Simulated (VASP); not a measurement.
Input of a VASP 6.6.1 run:

The input INCAR:

```
SYSTEM = InP
PREC = Accurate ; ENCUT = 500
EDIFF = 1E-6 ; ISMEAR = 0
SIGMA = 0.02 ; LREAL = .False.
LASPH = .True. ; NELM = 120
ALGO = Normal ; ISIF = 2
LWAVE = .False. ; LCHARG = .True.
LELF = .True. ; LVHAR = .True.
NBANDS = 26 ; GGA_COMPAT = .False.
```

File KPOINTS:

```
Automatic mesh
0
Gamma
  10 6 8
  0 0 0
```

POSCAR

```
InP
1.0
    4.0412489281      0.0000000000      0.0000000000
    0.0000000000      5.7151890430      0.0000000000
    0.0000000000      0.0000000000      4.1830615644
In P
2 2
Direct
    0.0000000000      0.0032569023      0.0000000000
    0.5000000000      0.5032569023      0.5000000000
    0.0000000000      0.2467430977      0.5000000000
    0.5000000000      0.7467430977      0.0000000000
```

Potentials or basis: VASP PAW LDA potentials, release 64 (In_d, P).

The run is started by

```sh
$ cat potpaw_LDA.64/In_d/POTCAR potpaw_LDA.64/P/POTCAR > POTCAR
$ mpirun -np 1 vasp_std > vasp.out
```

Q: Predict the pressure.

A: 1.7 GPa.

Q: Estimate the band gap on the k mesh.

A: 0.61 eV.

Stress tensor (GPa, compression positive):
```
 3.07  0.00  0.00
 0.00  2.19  0.00
 0.00  0.00 -0.03
```

Caveat: semilocal functionals underestimate gaps, and a narrow one can read as zero; spin-orbit coupling is left out, which moves the levels of the heavy elements.

Time and hardware: the LDA single point behind this (4 atoms in its input) needed 6.4 min (wall time) on one MPI rank of Intel Xeon 8259CL. The host was shared, so the time is rough.
